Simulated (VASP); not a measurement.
## KF5: single point with PBE

The system is KF5.

```
K F
1.0
     5.05845    0.00000    0.00000
    -2.52923    4.38075    0.00000
     0.00000    0.00000    3.73826
K F
1 5
Direct
  0.00000 0.00000 0.00000
  0.33333 0.66667 0.00000
  0.66667 0.33333 0.00000
  0.50000 0.00000 0.50000
  0.50000 0.50000 0.50000
  0.00000 0.50000 0.50000
```

* Program: VASP 6.6.1
* Task: single point
* Functional: PBE
* Potentials or basis: VASP PAW PBE potentials, release 64 (K_sv, F)
* Cutoff: 520 eV
* k mesh: 6 × 6 × 4
* Occupations: gaussian, width 0.1 eV
* Spin: collinear spin, ferromagnetic start
* Starting moments: [0.0, 0.87, 0.87, 0.9, 0.9, 0.9] μB
* Dipole correction: no
* Further INCAR settings: ALGO = Normal; EDIFF = 1e-06; NBANDS = 35

- Pressure: -0.4 GPa
- Band gap on the k mesh: zero (filled and empty bands overlap)
- Net moment: 4.00 μB per cell
- Site moments: K -0.00; F +0.73, +0.75 μB
- Valence electrons inside the program's atomic spheres: K 7.54; F 5.84, 5.83

Stress tensor (GPa, compression positive):
```
-0.41  0.00  0.00
 0.00 -0.41  0.00
 0.00  0.00 -0.30
```

Levels at points of the mesh, in eV from the Fermi level:
Spin up:
| k point | band 22 | band 23 | band 24 | band 25 | band 26 | band 27 |
| --- | --- | --- | --- | --- | --- | --- |
| (0.00, 0.00, 0.00) | -1.22 | -1.14 | -0.93 | 7.66 | 10.48 | 11.98 |
| (0.50, 0.00, 0.00) | -1.38 | -1.22 | -1.20 | 8.77 | 11.28 | 12.07 |
| (0.00, 0.00, 0.50) | -1.12 | -0.98 | -0.98 | 10.82 | 11.02 | 11.41 |
| (0.50, 0.00, 0.50) | -1.34 | -1.27 | -0.99 | 10.42 | 11.02 | 11.80 |
Spin down:
```csv
k point,band 18,band 19,band 20,band 21,band 22,band 23
"(0.00, 0.00, 0.00)",-0.64,-0.63,-0.63,-0.39,0.60,0.60
"(0.50, 0.00, 0.00)",-0.95,-0.79,-0.51,-0.27,0.44,0.56
"(0.00, 0.00, 0.50)",-0.72,-0.38,0.35,0.35,0.50,0.50
"(0.50, 0.00, 0.50)",-0.75,-0.12,0.14,0.25,0.48,0.50
```

Wall time 2.2 min on 1 thread of AMD EPYC 7R13 Processor (Zen 3), with other jobs on the host, peak memory 0.25 GiB.

Caveat: the k points lie up to 0.42 Å⁻¹ apart.
